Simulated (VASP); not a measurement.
A run of VASP 6.6.1 is set up as follows.

INCAR

```
  PREC = Accurate
  ENCUT = 600
  EDIFF = 1E-6
  ISMEAR = 0
  SIGMA = 0.1
  LREAL = F
  LASPH = T
  NELM = 100
  ALGO = Normal
  ISIF = 3
  LWAVE = F
  LCHARG = F
  GGA = PE
  IBRION = 2
  NSW = 90
  EDIFFG = -0.04
```

Contents of KPOINTS:

```
regular mesh
0
Gamma
  4 4 4
```

The input POSCAR:

```
Rb3W
1.0
    5.1423818350      0.0000000000      0.0000000000
    0.0000000000      5.1423818350      0.0000000000
    0.0000000000      0.0000000000      5.1423818350
Rb W
3 1
Direct
    0.0000000000      0.5000000000      0.5000000000
    0.5000000000      0.0000000000      0.5000000000
    0.5000000000      0.5000000000      0.0000000000
    0.0000000000      0.0000000000      0.0000000000
```

Potentials or basis: VASP PAW PBE potentials, release 64 (Rb_sv, W_sv).

The run is started by

```sh
$ cat potpaw_PBE.64/Rb_sv/POTCAR potpaw_PBE.64/W_sv/POTCAR > POTCAR
$ mpirun -np 1 vasp_std > vasp.out
```

(1) Predict the relaxed cell.

(2) Estimate the relaxed volume.

(3) Estimate the band gap on the k mesh.

Answers

(1) a = 5.719 Å, b = 5.719 Å, c = 5.719 Å, α = 90.00°, β = 90.00°, γ = 90.00°.

(2) 46.76 Å³/atom.

(3) zero (an odd number of electrons rules out a gap without spin polarisation).

Caveat: the volume moved by over 15 % at a fixed basis, so the end points are rough; spin-orbit coupling is left out, which moves the levels of the heavy elements.

Cost: the PBE cell relaxation behind this (4 atoms in its input) took 2.4 min of wall time on one MPI rank of Intel Xeon Platinum 8488C (Sapphire Rapids). The host was shared, so the time is rough.
